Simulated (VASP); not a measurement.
# Si19C18 (a cell with a defect) in VASP: further runs, part 2 of 2

VASP 6.6.1. The steps go on from the part before.

### Step 3. Relaxation of the atoms, PBE (with an interstitial atom)

INCAR

```
SYSTEM = Si19C18
ALGO = Normal ; EDIFF = 1E-7
EDIFFG = -0.025 ; ENCUT = 520
GGA = PE ; IBRION = 2
ISIF = 2 ; ISMEAR = 0
LASPH = .TRUE. ; LCHARG = .FALSE.
LREAL = Auto ; LUSENCCL = .FALSE.
LWAVE = .FALSE. ; NELECT = 146.0
NELM = 80 ; NSW = 65
PREC = Accurate ; SIGMA = 0.01
```

KPOINTS

```
Automatic mesh
0
Gamma
  2 2 2
  0.5 0.5 0.5
```

POSCAR

```
Si19C18
1.0
    4.6379047771      2.6776955715     -5.0742922873
    0.0000000000     -5.3553911431     -5.0742922873
   -4.6379047771      2.6776955715     -5.0742922873
Si C
19 18
Direct
    0.9457220988      0.2799954387      0.2812138753
    0.9484762203      0.9461550409      0.5844453726
    0.2822489216      0.2799375894      0.9447302444
    0.6091831305      0.2818379904      0.6081992010
    0.2822313318      0.9434344878      0.2812336219
    0.9484473373      0.5831397865      0.9474339933
    0.2841011951      0.6069334402      0.6081565171
    0.5854338768      0.9462052333      0.9474109247
    0.6092178445      0.6069646049      0.2830462410
    0.8956886104      0.2229851613      0.8947163865
    0.8979731456      0.8919260418      0.2281894816
    0.2257586311      0.2234499837      0.5563078371
    0.5572919802      0.2234878120      0.2247634741
    0.2264009381      0.8949940890      0.8944112208
    0.8919684331      0.5545118908      0.5557956004
    0.2257670559      0.5550149109      0.2247588076
    0.5567944870      0.8896796155      0.5558113368
    0.5568118659      0.5545195754      0.8909273590
    0.9069498126      0.9046837188      0.9045162501
    0.8214979728      0.1568679664      0.1576067455
    0.8189471538      0.8166498917      0.4852126912
    0.1620373360      0.1564693668      0.8213485671
    0.4875829988      0.1525710476      0.4865576757
    0.1622904495      0.8170441717      0.1602589096
    0.8189451254      0.4838709088      0.8179468036
    0.1548503917      0.4852529326      0.4865575199
    0.4861624118      0.8166641396      0.8179541420
    0.4875688487      0.4853031462      0.1538303865
    0.1022227131      0.4264994985      0.1011997684
    0.1021953306      0.0999375803      0.4277723787
    0.4335260767      0.4312762382      0.7653592754
    0.7663633443      0.4312969225      0.4325321638
    0.4287737730      0.0999324878      0.1012161154
    0.0992832201      0.7590756395      0.7616012959
    0.4335773801      0.7640972144      0.4325209151
    0.7619992872      0.0950785551      0.7634574962
    0.7663133171      0.7589921727      0.0958439153
```

Potentials or basis: VASP PAW PBE potentials, release 64 (Si, C).

Command:

```sh
$ cat potpaw_PBE.64/Si/POTCAR potpaw_PBE.64/C/POTCAR > POTCAR
$ mpirun -np 1 vasp_std > vasp.out
```

Run time: 5 min. Hardware: 1 × NVIDIA H100 80GB with 1 thread of Intel Xeon Platinum 8481C at 2.70GHz (Sapphire Rapids), shared host; peak memory 1.4 GiB.

The run converged. Its results:

* Free energy: -288.2497 eV
* Energy gained by relaxing: 4.2 meV/atom
* Ionic steps: 12
* Largest force after relaxing: 0.022 eV/Å

Forces in eV/Å, atoms in the order of the input:
```
Si   0.001  0.005  0.011
Si   0.000 -0.002 -0.022
Si  -0.005  0.009  0.009
Si   0.002  0.002  0.007
Si  -0.005 -0.012  0.005
Si   0.001  0.005 -0.012
Si  -0.002  0.001  0.008
Si   0.002  0.000 -0.014
Si   0.010  0.001  0.003
Si  -0.006 -0.004 -0.001
Si  -0.010  0.009 -0.003
Si  -0.013  0.004  0.014
Si   0.016  0.008  0.012
Si   0.007 -0.005  0.000
Si  -0.007 -0.002  0.001
Si   0.000 -0.010  0.008
Si   0.002  0.006 -0.003
Si   0.002 -0.002  0.002
Si  -0.002 -0.008 -0.002
C   -0.006 -0.009  0.002
C    0.011 -0.008 -0.008
C    0.009 -0.003 -0.002
C    0.006 -0.012  0.004
C    0.000  0.013 -0.005
C   -0.004  0.001 -0.014
C    0.005  0.008  0.000
C   -0.003  0.004 -0.017
C   -0.006  0.003  0.003
C   -0.009  0.010 -0.002
C    0.008 -0.008  0.000
C    0.008 -0.004  0.006
C   -0.005 -0.007  0.008
C   -0.008 -0.003 -0.004
C    0.005  0.001  0.004
C    0.002  0.008  0.012
C    0.002 -0.002 -0.004
C   -0.010  0.002 -0.005
```

Step by step:
```tsv
step	energy change (eV)	largest force (eV/Å)	pressure (GPa)
1	0.0000	1.7538	-2.84
2	-0.0179	1.3111	-2.80
3	-0.1269	0.3164	-2.88
4	-0.1447	0.2010	-2.91
5	-0.1450	0.1719	-2.91
6	-0.1518	0.1225	-2.91
7	-0.1519	0.1360	-2.91
8	-0.1547	0.0571	-2.91
9	-0.1547	0.0612	-2.91
10	-0.1557	0.0431	-2.92
11	-0.1558	0.0511	-2.92
12	-0.1562	0.0223	-2.92
```

Final structure:
```
Si C
1.0
     4.63790    2.67770   -5.07429
     0.00000   -5.35539   -5.07429
    -4.63790    2.67770   -5.07429
Si C
19 18
Cartesian
  3.0866 1.7902 -7.6459
  1.6927 -0.9623 -12.5724
  -3.0748 1.7901 -7.6455
  0.0055 1.7579 -7.5979
  0.0060 -3.5450 -7.6448
  0.0054 1.9594 -12.5725
  -1.5066 -0.8613 -7.5975
  -1.6812 -0.9623 -12.5726
  1.5171 -0.8611 -7.5974
  0.0058 3.5925 -10.2491
  3.1065 -1.7792 -10.2491
  -1.5327 0.9003 -5.1043
  1.5440 0.9002 -5.1042
  -3.0951 -1.7785 -10.2493
  1.5642 0.9114 -10.1523
  0.0060 -1.7654 -5.1039
  0.0055 -1.7873 -10.1520
  -1.5521 0.9113 -10.1525
  0.0058 0.0120 -13.8730
  3.0566 1.7730 -5.7647
  1.5448 -0.8769 -10.7534
  -3.0453 1.7729 -5.7645
  0.0055 1.7968 -5.7124
  0.0057 -3.5117 -5.7639
  0.0062 1.7895 -10.7532
  -1.5390 -0.8806 -5.7119
  -1.5335 -0.8773 -10.7534
  1.5510 -0.8805 -5.7120
  0.0062 -1.7420 -3.1971
  -1.5123 0.8889 -3.1970
  -1.5386 0.9032 -8.2666
  1.5498 0.9034 -8.2666
  1.5241 0.8886 -3.1967
  -3.0954 -1.7787 -8.2275
  0.0053 -1.7711 -8.2664
  0.0054 3.5924 -8.2272
  3.1066 -1.7789 -8.2268
```

Levels at points of the mesh, in eV from the Fermi level:
```
           k point  band 69  band 70  band 71  band 72  band 73  band 74  band 75  band 76  band 77  band 78
(0.25, 0.25, 0.25)    -2.41    -2.25    -1.63    -1.63    -0.44     1.36     1.59     1.59     2.01     2.01
```

Caveat: the cell carries a net charge on a neutralising background, which shifts energy and pressure; the cell differs from its parent crystal (with an interstitial atom); the cell is charged against a uniform background, so pressure and absolute levels hang on convention.

### Step 4. Relaxation of the atoms, PBE, collinear spin (with an interstitial atom)

INCAR

```
SYSTEM = Si19C18
PREC = Accurate ; ENCUT = 520
EDIFF = 1E-6 ; ISMEAR = 0
SIGMA = 0.01 ; LREAL = Auto
LASPH = .True. ; NELM = 150
ALGO = Normal ; ISIF = 2
LWAVE = .False. ; LCHARG = .False.
ISPIN = 2 ; MAGMOM = 0 0 0 0 0 0 0 0 0 0.1 0.1 0 0 0.1 0 0 0 0 0.1 0.1 0 0.1 0 0.1 0 0 0 0 0 0 0 0 0 0.1 0 0.1 0.1
LORBIT = 11 ; GGA = PE
IBRION = 2 ; NSW = 65
EDIFFG = -0.025 ; NELECT = 147.0
LUSENCCL = .False.
```

KPOINTS is that of step 3.

POSCAR

```
Si19C18
1.0
    4.6379047771      2.6776955715     -5.0742922873
    0.0000000000     -5.3553911431     -5.0742922873
   -4.6379047771      2.6776955715     -5.0742922873
Si C
19 18
Direct
    0.9452931206      0.2803875515      0.2813622986
    0.9477026772      0.9459650514      0.5864465836
    0.2821353204      0.2803932500      0.9445036048
    0.6092345401      0.2836170614      0.6084392252
    0.2821486250      0.9435422907      0.2813557896
    0.9477399052      0.5854809306      0.9468917424
    0.2854043989      0.6074283160      0.6084548067
    0.5872129567      0.9459470789      0.9469349049
    0.6092064351      0.6074554738      0.2846259320
    0.8947794080      0.2211147227      0.8938865029
    0.8969971849      0.8914663392      0.2259853586
    0.2253884660      0.2236582633      0.5559582253
    0.5567456355      0.2236347638      0.2246172404
    0.2240189372      0.8945272366      0.8936860541
    0.8919013999      0.5556987931      0.5566695305
    0.2253674417      0.5549875439      0.2246353387
    0.5574493241      0.8901328256      0.5566951654
    0.5574663065      0.5557113585      0.8911082565
    0.9014087410      0.8996735322      0.8993117708
    0.8214289012      0.1570158537      0.1574114430
    0.8195159229      0.8177785156      0.4850537037
    0.1616632700      0.1565961447      0.8214931766
    0.4874031518      0.1536334803      0.4866141323
    0.1619020717      0.8175153010      0.1601022142
    0.8195295117      0.4840542024      0.8187547338
    0.1553927776      0.4856508153      0.4866271490
    0.4857830856      0.8177770929      0.8187616766
    0.4873941529      0.4856450893      0.1546151753
    0.1019278584      0.4266520883      0.1011485732
    0.1019364418      0.1001877778      0.4276108408
    0.4337188751      0.4319233213      0.7657281396
    0.7664994896      0.4319239199      0.4329151392
    0.4283988467      0.1001845799      0.1011515748
    0.1061701934      0.7575635473      0.7596353378
    0.4336833494      0.7647441093      0.4329188699
    0.7598829263      0.1024596242      0.7615092729
    0.7639924715      0.7573037239      0.1030250147
```

Command:

```sh
$ cat potpaw_PBE.64/Si/POTCAR potpaw_PBE.64/C/POTCAR > POTCAR
$ mpirun -np 1 vasp_std > vasp.out
```

Run time: 11 min. Hardware: 1 × NVIDIA H100 80GB with 1 thread of Intel Xeon Platinum 8481C at 2.70GHz (Sapphire Rapids), shared host; peak memory 1.5 GiB.

It converged, with:

```
Free energy                                           : -277.2557 eV
Energy gained by relaxing                             : 4.4 meV/atom
Ionic steps                                           : 12
Largest force after relaxing                          : 0.022 eV/Å
Net moment                                            : 1.00 μB per cell
Site moments                                          : Si +0.01, +0.02, +0.00, +0.06 (each value once); C -0.00, +0.00, +0.01 (each value once) μB
Valence electrons inside the program's atomic spheres : Si 1.67, 1.65, 1.64, 1.66, 1.86 (each value once); C 2.53, 2.56, 2.54, 2.55, 2.48 (each value once)
```

Forces in eV/Å, atoms in the order of the input:
```
Si   0.003  0.006  0.005
Si   0.002 -0.002 -0.012
Si  -0.009  0.009  0.002
Si   0.003  0.000  0.002
Si  -0.005 -0.010  0.001
Si   0.000 -0.005 -0.011
Si   0.001  0.001  0.005
Si   0.001  0.002 -0.006
Si   0.004  0.003  0.004
Si  -0.004 -0.007 -0.014
Si  -0.005  0.003 -0.007
Si  -0.015  0.006  0.010
Si   0.017  0.009  0.009
Si   0.005 -0.001 -0.008
Si   0.000  0.000  0.006
Si   0.001 -0.012  0.005
Si   0.004 -0.001  0.002
Si  -0.003  0.002  0.006
Si   0.000  0.007  0.004
C   -0.007 -0.006 -0.009
C    0.006 -0.005 -0.005
C    0.007 -0.003 -0.001
C    0.006 -0.010  0.004
C   -0.001  0.003 -0.006
C   -0.004 -0.002 -0.004
C    0.005  0.006  0.004
C    0.001  0.005 -0.009
C   -0.005  0.003  0.003
C   -0.006  0.007  0.005
C    0.004 -0.004  0.006
C    0.001  0.000  0.009
C   -0.001 -0.001  0.014
C   -0.001  0.001  0.001
C   -0.003  0.001 -0.010
C    0.003  0.001  0.014
C    0.004 -0.007 -0.009
C   -0.008  0.000 -0.012
```

The path:
| step | energy change (eV) | largest force (eV/Å) | pressure (GPa) |
| --- | --- | --- | --- |
| 1 | 0.0000 | 1.5003 | 2.94 |
| 2 | -0.0657 | 0.8954 | 2.82 |
| 3 | -0.1232 | 0.3935 | 2.81 |
| 4 | -0.1475 | 0.2343 | 2.75 |
| 5 | -0.1479 | 0.2376 | 2.74 |
| 6 | -0.1582 | 0.1354 | 2.73 |
| 7 | -0.1582 | 0.1376 | 2.73 |
| 8 | -0.1606 | 0.0842 | 2.73 |
| 9 | -0.1606 | 0.0653 | 2.73 |
| 10 | -0.1615 | 0.0465 | 2.73 |
| 11 | -0.1616 | 0.0545 | 2.73 |
| 12 | -0.1619 | 0.0218 | 2.72 |

Final structure:
```
CELL_PARAMETERS angstrom
4.63790 2.67770 -5.07429
0.00000 -5.35539 -5.07429
-4.63790 2.67770 -5.07429
ATOMIC_POSITIONS crystal
Si 0.94589 0.27997 0.28124
Si 0.94841 0.94614 0.58425
Si 0.28226 0.27999 0.94480
Si 0.60925 0.28192 0.60831
Si 0.28227 0.94349 0.28120
Si 0.94845 0.58292 0.94742
Si 0.28417 0.60697 0.60825
Si 0.58526 0.94617 0.94745
Si 0.60926 0.60697 0.28321
Si 0.89664 0.22398 0.89561
Si 0.89664 0.89439 0.22527
Si 0.22590 0.22362 0.55634
Si 0.55733 0.22361 0.22493
Si 0.22624 0.89440 0.89565
Si 0.89208 0.55460 0.55583
Si 0.22587 0.55509 0.22483
Si 0.55677 0.88978 0.55586
Si 0.55686 0.55460 0.89106
Si 0.90782 0.90550 0.90677
C 0.81853 0.15825 0.15948
C 0.81890 0.81669 0.48502
C 0.16049 0.15829 0.81752
C 0.48763 0.15266 0.48671
C 0.16050 0.81622 0.15948
C 0.81898 0.48372 0.81792
C 0.15492 0.48538 0.48656
C 0.48598 0.81671 0.81795
C 0.48763 0.48536 0.15395
C 0.10234 0.42664 0.10124
C 0.10236 0.09996 0.42790
C 0.43357 0.43134 0.76549
C 0.76652 0.43129 0.43263
C 0.42887 0.10001 0.10132
C 0.10004 0.76044 0.76174
C 0.43358 0.76417 0.43261
C 0.76274 0.09773 0.76185
C 0.76285 0.76043 0.09900
```

Levels at points of the mesh, in eV from the Fermi level:
Spin up:
```
           k point  band 72  band 73  band 74  band 75  band 76  band 77
(0.25, 0.25, 0.25)    -2.86    -1.73    -0.07     0.26     0.27     0.72
```
Spin down:
```
           k point  band 71  band 72  band 73  band 74  band 75  band 76
(0.25, 0.25, 0.25)    -2.85    -2.85    -1.71     0.29     0.39     0.39
```

Caveat: the cell carries a net charge on a neutralising background, which shifts energy and pressure; the cell differs from its parent crystal (with an interstitial atom); the cell is charged against a uniform background, so pressure and absolute levels hang on convention.
